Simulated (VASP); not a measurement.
A run of VASP 6.6.1 is set up as follows.

File INCAR:

```
PREC = Accurate
ENCUT = 520
EDIFF = 1E-6
ISMEAR = 0
SIGMA = 0.05
LREAL = F
LASPH = T
NELM = 60
ALGO = Normal
ISIF = 2
LWAVE = F
LCHARG = F
GGA = PE
NBANDS = 66
```

Contents of KPOINTS:

```
Automatic mesh
0
Gamma
  13 13 3
```

POSCAR

```
GaN
1.0
    2.1341311777     -2.1341311777      0.0000000000
    2.1341311777      0.0000000000     -2.1341311777
    8.6808622779      8.6808622779      8.6808622779
Ga N
6 6
Direct
    1.0000000000      0.0000000000      0.3687648374
    0.3333333333      0.3333333333      0.2048693541
    0.6666666667      0.6666666667      0.5326603207
    1.0000000000      1.0000000000      0.8604512873
    0.3333333333      0.3333333333      0.6965558040
    0.6666666667      0.6666666667      0.0409738708
    0.6666666667      0.6666666667      0.2868170958
    0.0000000000      0.0000000000      0.1229216125
    0.3333333333      0.3333333333      0.4507125791
    0.6666666667      0.6666666667      0.7785035456
    1.0000000000      1.0000000000      0.6146080623
    0.3333333333      0.3333333333      0.9423990289
```

Potentials or basis: VASP PAW PBE potentials, release 64 (Ga_d, N).

Command:

```sh
$ cat potpaw_PBE.64/Ga_d/POTCAR potpaw_PBE.64/N/POTCAR > POTCAR
$ mpirun -np 1 vasp_std > vasp.out
```

Q: What does it give for the pressure?

A: -1.5 GPa.

Q: Estimate the largest force.

A: 2.065 eV/Å.

Stress tensor (GPa, compression positive):
```
-1.48 -2.17 -2.17
-2.17 -1.48 -2.17
-2.17 -2.17 -1.48
```

Caveat: the cell differs from its parent crystal (the distance across one plane changed); forces of over 1 eV/Å act on the atoms, so gaps and moduli don't describe the material at rest.

Time and hardware: the PBE single point behind this (12 atoms in its input) needed 18 min of wall time on one MPI rank of Intel Xeon 8259CL. The host was shared with other jobs.
